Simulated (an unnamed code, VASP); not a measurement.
**P in VASP and in the unnamed code**

The input INCAR:

```
ALGO = Normal ; EDIFF = 1E-7
EDIFFG = -0.01 ; ENCUT = 500
GGA = PE ; GGA_COMPAT = F
IBRION = 2 ; ISIF = 3
ISMEAR = 0 ; LASPH = T
LCHARG = F ; LREAL = F
LWAVE = F ; NELM = 120
NELMIN = 4 ; NSW = 80
PREC = Accurate ; SIGMA = 0.1
```

KPOINTS

```
k-points
0
Gamma
  18 18 18
```

Contents of POSCAR:

```
P
1.0
    2.4434791982      0.0000000000      0.0000000000
    0.0000000000      2.4434791982      0.0000000000
    0.0000000000      0.0000000000      2.4434791982
P
1
Direct
    0.0000000000      0.0000000000      0.0000000000
```

Input for the unnamed code:

```yaml
crystal:
  lattice:
    - [2.4434791982, 0.0, 0.0]
    - [0.0, 2.4434791982, 0.0]
    - [0.0, 0.0, 2.4434791982]
  atoms:
    - { symbol: P, position: [0.0, 0.0, 0.0] }
basis:
  ecutwfc: 420
kpoints:
  mp_grid: { grid: [18, 18, 18] }
hamiltonian:
  xc: pbe
scf:
  occupations: { method: gaussian, width: 0.1 }
output:
  forces: true
  stress: true
  eigenvalues: true
relax:
  adjacent_minimum: "off"
  f_tol: 0.01
  max_steps: 60
  cell: { stress_tol: 0.1 }
```

Alike in both runs: task relaxation of cell and atoms; functional PBE; k mesh 18 × 18 × 18; occupations gaussian, width 0.1 eV; no spin polarisation.

```csv
,VASP,unnamed code
version,VASP 6.6.1,unnamed code
potentials or method,"VASP PAW PBE potentials, release 64 (P)","scalar-relativistic, plane waves, PAW"
plane-wave cutoff (eV),500,420
valence electrons in the cell,5,5
```

The unnamed code gave:

- gap on the k mesh at the Fermi level, each at its own relaxed structure (eV): none
- relaxed volume (Å³/atom): 14.67
- relaxed length of the cell vector where the two differ most in proportion (Å): 2.448

Task: Estimate VASP's values.

Result: gap on the k mesh at the Fermi level, each at its own relaxed structure (eV): none; relaxed volume (Å³/atom): 14.63; relaxed length of the cell vector where the two differ most in proportion (Å): 2.446.

A gap of «none» marks a metal or a gap that the smearing closes.

How long it took:

|  | VASP | unnamed code |
| --- | --- | --- |
| wall time | not given | 8.8 s |
| run on | 1 core | 1 thread |
| processor | Intel Xeon 8259CL | Intel Xeon Platinum 8488C (Sapphire Rapids) |
| launch command | `mpirun -np 1 vasp_std > vasp.out` | `dft run input.yaml --threads 1 --pin off --max-ram 2560MiB --backend cpu --events-out ev --progress --plain --runs-dir out` |

Each time is that of a single run on a shared host, so it is rough. The unnamed code's time covers its whole relaxation, of 4 steps. The unnamed code was a development build. These times show the scale of the cost.
